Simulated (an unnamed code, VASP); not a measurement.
## F in VASP and in the unnamed code

The input INCAR:

```
PREC = Accurate
ENCUT = 1350
EDIFF = 1E-7
ISMEAR = -1
SIGMA = 0.05
LREAL = F
LASPH = T
NELM = 120
ALGO = Normal
ISIF = 3
LWAVE = F
LCHARG = F
GGA = PE
IBRION = 2
NSW = 60
EDIFFG = -0.005
GGA_COMPAT = F
NELMIN = 4
```

Contents of KPOINTS:

```
regular mesh
0
Gamma
  18 18 10
```

File POSCAR:

```
F
1.0
    2.6463212685      0.0000000000      0.0000000000
   -1.3231606343      2.2917814451      0.0000000000
    0.0000000000      0.0000000000      4.2870404550
F
2
Direct
    0.3333333333      0.6666666667      0.2500000000
    0.6666666667      0.3333333333      0.7500000000
```

Input for the unnamed code:

```yaml
crystal:
  lattice:
    - [2.6463212685, 0.0, 0.0]
    - [-1.3231606343, 2.2917814451, 0.0]
    - [0.0, 0.0, 4.287040455]
  atoms:
    - { symbol: F, position: [0.3333333333, 0.6666666667, 0.25] }
    - { symbol: F, position: [0.6666666667, 0.3333333333, 0.75] }
kpoints:
  mp_grid: { grid: [18, 18, 10] }
scf:
  occupations: { method: fermi_dirac, width: 0.05 }
hamiltonian:
  xc: pbe
  pseudopotentials: { kind: paw }
output:
  forces: true
  stress: true
  write_density: true
  write_potential: true
  elf: true
  volumetric_format: npy
relax:
  f_tol: 0.005
  max_steps: 40
  cell: {}
```

Alike in both runs: task relaxation of cell and atoms; functional PBE; k mesh 18 × 18 × 10; occupations fermi-dirac, width 0.05 eV; no spin polarisation.

|  | VASP | unnamed code |
| --- | --- | --- |
| version | VASP 6.6.1 | unnamed code |
| potentials or method | VASP PAW PBE potentials, release 64 (F_h) | PAW with the unnamed code's default frozen-core files, scalar-relativistic |
| plane-wave cutoff (eV) | 1350 | 420 |
| valence electrons in the cell | 14 | 14 |

|  | VASP | unnamed code | unnamed code less VASP |
| --- | --- | --- | --- |
| relaxed volume (Å³/atom) | 10.46 | 10.61 | +0.148 |
| relaxed length of the cell vector where the two differ most in proportion (Å) | 2.874 | 2.901 | +0.0266 |

Noted on VASP's run: the volume moved by over 15 %.

Cost of the runs:

|  | VASP | unnamed code |
| --- | --- | --- |
| wall time | not given | 37 s |
| run on | 1 core | 1 thread |
| processor | Intel Xeon 6975P-C (Granite Rapids) | AMD EPYC 7R13 (Zen 3) |
| launch command | `mpirun -np 1 vasp_std > vasp.out` | `dft run input.yaml --threads 1 --pin off --max-ram 2048MiB --backend cpu --events-out ev --progress --plain --runs-dir out` |

Each run was timed once on a host shared with other jobs, which can slow it. The unnamed code's time covers its whole relaxation, of 21 steps. The unnamed code was a development build.
